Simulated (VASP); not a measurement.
K: single point with PBEsol

Crystal: K.

```
CELL_PARAMETERS angstrom
4.69096 0.00000 0.00000
-2.34548 4.06249 0.00000
0.00000 0.00000 7.82997
ATOMIC_POSITIONS crystal
K 0.33333 0.66667 0.25000
K 0.66667 0.33333 0.75000
```

This cell differs from its parent crystal: strain -0.0150 x Voigt [1, 1, 0, 0, 0, 0].

- Program: VASP 6.6.1
- Task: single point
- Functional: PBEsol
- Potentials or basis: VASP PAW PBE potentials, release 64 (K_sv)
- Cutoff: 520 eV
- k mesh: 12 × 12 × 6
- Occupations: gaussian, width 0.15 eV
- Spin: no spin polarisation
- Dipole correction: no
- Further INCAR settings: ALGO = Fast; EDIFF = 1e-07; NBANDS = 16

| Property | Result |
| --- | --- |
| Pressure | -0.2 GPa |
| Band gap on the k mesh | zero (bands 9 and 10 overlap by 2.67 eV) |

Stress tensor (GPa, compression positive):
```
-0.13  0.00  0.00
 0.00 -0.13  0.00
 0.00  0.00 -0.25
```

Levels at points of the mesh, in eV from the Fermi level:
| k point | band 7 | band 8 | band 9 | band 10 | band 11 | band 12 |
| --- | --- | --- | --- | --- | --- | --- |
| (0.00, 0.00, 0.00) | -15.50 | -15.50 | -2.13 | 0.26 | 0.49 | 4.07 |
| (0.50, 0.00, 0.00) | -15.51 | -15.51 | 0.16 | 0.29 | 1.64 | 1.98 |
| (0.00, 0.00, 0.50) | -15.50 | -15.50 | -1.44 | -1.44 | 2.65 | 2.65 |
| (0.50, 0.00, 0.50) | -15.52 | -15.52 | 0.64 | 0.64 | 0.87 | 0.87 |

Wall time 5.1 min on 1 thread of AMD EPYC 7R43 64-Core Processor (Zen 3), with other jobs on the host, peak memory 0.3 GiB.

Caveat: the cell differs from its parent crystal (strain -0.0150 x Voigt [1, 1, 0, 0, 0, 0]); the PAW data sets were made with another functional, which shifts forces and pressure a little.
